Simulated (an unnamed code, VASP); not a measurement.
**TaMo2C3: VASP beside the unnamed code**

```xyz
6
Lattice="3.0302 0.0000 0.0000 0.0000 3.0302 0.0000 0.0000 0.0000 8.1559" Properties=species:S:1:pos:R:3 pbc="T T T"
Ta    1.5151    1.5151    2.8864
Mo    0.0000    0.0000    5.1025
Mo    1.5151    1.5151    8.0575
C     0.0000    0.0000    2.8423
C     0.0000    1.5151    6.5992
C     1.5151    0.0000    6.5992
```

Alike in both runs: functional PBE; k mesh 6 × 6 × 4; occupations gaussian, width 0.1 eV; no spin polarisation.

The unnamed code relaxed the structure, and its values are those at the end. VASP's run is a single point on that final structure, the one shown.

|  | VASP | unnamed code |
| --- | --- | --- |
| version | VASP 6.6.1 | unnamed code |
| potentials or method | VASP PAW PBE potentials, release 64 (Ta_pv, Mo_sv, C) | scalar-relativistic, plane waves, PAW |
| plane-wave cutoff (eV) | 520 | 420 |
| valence electrons in the cell | 51 | 53 |

|  | VASP | unnamed code | unnamed code less VASP |
| --- | --- | --- | --- |
| gap on the k mesh at the Fermi level (eV) | none | none | - |
| pressure (GPa) | 0.4 | 0.0 | -0.39 |
| rms of the force components (eV/Å) | 0.015 | 0.012 | -0.0027 |

A gap of «none» marks a metal or a gap that the smearing closes. VASP's potentials hold 51 valence electrons a cell and the unnamed code's 53, so a difference there can come from the potentials and not from the codes.

Spin-orbit coupling is off throughout.

Time and hardware:

|  | VASP | unnamed code |
| --- | --- | --- |
| wall time | not given | 105 s |
| run on | 1 core | 1 thread |
| processor | AMD EPYC 7R43 (Zen 3) | Intel Xeon Platinum 8259CL (Skylake/Cascade Lake) |
| launch command | `mpirun -np 1 vasp_std > vasp.out` | `dft run input.yaml --threads 1 --pin off --max-ram 2560MiB --backend cpu --events-out ev --progress --plain --runs-dir out` |

Each time is that of a single run on a host shared with other jobs, which can slow it. The unnamed code's time covers its whole relaxation, of 15 steps. The unnamed code was a development build. These times show the scale of the cost.
